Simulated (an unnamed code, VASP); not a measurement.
TiC in VASP and in the unnamed code

Contents of INCAR:

```
ALGO = Normal ; EDIFF = 1E-6
ENCUT = 520 ; GGA = PE
ISIF = 2 ; ISMEAR = 0
LASPH = True ; LCHARG = False
LREAL = False ; LWAVE = False
NBANDS = 15 ; NELM = 80
PREC = Accurate ; SIGMA = 0.15
```

The input KPOINTS:

```
k-points
0
Gamma
  18 18 18
```

POSCAR

```
TiC
1.0
    0.0000000000      2.1640000000      2.1640000000
    2.1640000000      0.0000000000      2.1640000000
    2.1640000000      2.1640000000      0.0000000000
Ti C
1 1
Direct
    0.0000000000      0.0000000000     -0.0326759141
    0.5000000000      0.5000000000      0.5000000000
```

Input for the unnamed code:

```yaml
crystal:
  lattice:
    - [0.0, 2.164, 2.164]
    - [2.164, 0.0, 2.164]
    - [2.164, 2.164, 0.0]
  atoms:
    - { symbol: Ti, position: [0.0, 0.0, -0.0326759141] }
    - { symbol: C, position: [0.5, 0.5, 0.5] }
basis:
  ecutwfc: 420
kpoints:
  mp_grid: { grid: [18, 18, 18] }
hamiltonian:
  xc: pbe
scf:
  occupations: { method: gaussian, width: 0.15 }
output:
  forces: true
  stress: true
  eigenvalues: true
```

Alike in both runs: task single point; functional PBE; k mesh 18 × 18 × 18; occupations gaussian, width 0.15 eV; no spin polarisation.

|  | VASP | unnamed code |
| --- | --- | --- |
| version | VASP 6.6.1 | unnamed code |
| potentials or method | VASP PAW PBE potentials, release 64 (Ti_sv, C) | scalar-relativistic, plane waves, PAW |
| plane-wave cutoff (eV) | 520 | 420 |
| valence electrons in the cell | 16 | 16 |

```csv
,VASP,unnamed code,unnamed code less VASP
gap on the k mesh at the Fermi level (eV),none,none,-
pressure (GPa),2.2,2.0,-0.19
"traceless stress, the component that is largest in VASP (GPa)",-1.02,-1.02,+0.004
rms of the force components (eV/Å),0.514,0.512,-0.0022
```

Atom by atom the forces differ by 0.002 eV/Å (rms over components). A gap of «none» marks a metal or a gap that the smearing closes.

Cost of the runs:

- unnamed code: 8.8 s of wall time on 1 thread of an Intel Xeon 6975P-C (Granite Rapids), started by `dft run input.yaml --threads 1 --pin off --max-ram 2560MiB --backend cpu --events-out ev --progress --plain --runs-dir out`.

Each time is that of a single run on a host shared with other jobs, which can slow it. A run may also have computed things that aren't shown. The unnamed code was a development build.
